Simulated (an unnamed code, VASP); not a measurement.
## BN: VASP beside the unnamed code

```xyz
2
Lattice="0.0000 2.8429 2.4936 1.2514 0.0000 2.4936 1.2514 2.8429 0.0000" Properties=species:S:1:pos:R:3 pbc="T T T"
B     1.2514    2.8429    0.0199
N     1.2514    2.8429    3.3052
```

Change from the starting cell: strain +e along x and -e along y +0.0733, strain +e along z and -e/2 along x and y +0.1500.

Alike in both runs: functional PBE; dispersion D3(BJ); k mesh 12 × 12 × 12; occupations gaussian, width 0.05 eV; no spin polarisation.

The unnamed code relaxed the structure, and its values are those at the end. VASP's run is a single point on that final structure, the one shown.

```csv
,VASP,unnamed code
version,VASP 6.6.1,unnamed code
potentials or method,"VASP PAW PBE potentials, release 64 (B, N)","scalar-relativistic, plane waves, PAW"
plane-wave cutoff (eV),600,520
valence electrons in the cell,8,8
```

|  | VASP | unnamed code | unnamed code less VASP |
| --- | --- | --- | --- |
| gap on the k mesh at the Fermi level (eV) | 2.04 | 2.05 | +0.003 |
| least direct gap on the mesh (eV) | 4.05 | 4.05 | -0.001 |
| pressure (GPa) | -32.7 | -32.6 | +0.06 |
| rms of the force components (eV/Å) | 0.018 | 0.001 | -0.0170 |

Both programs put the cell under strong tension, so it lies far from rest at this level. The unnamed code's warnings: stress scf threshold loose.

Noted on VASP's run: the cell as given lies far from equilibrium.

Run times:

- unnamed code: 12 s of wall time on 1 thread of an AMD EPYC 9R45 (Zen 5), started by `dft run input.yaml --threads 1 --pin off --max-ram 2048MiB --backend cpu --events-out ev --progress --plain --runs-dir out`.

Each run was timed once on a host shared with other jobs, which can slow it. The unnamed code's time covers its whole relaxation, of 5 steps. The unnamed code was a development build.
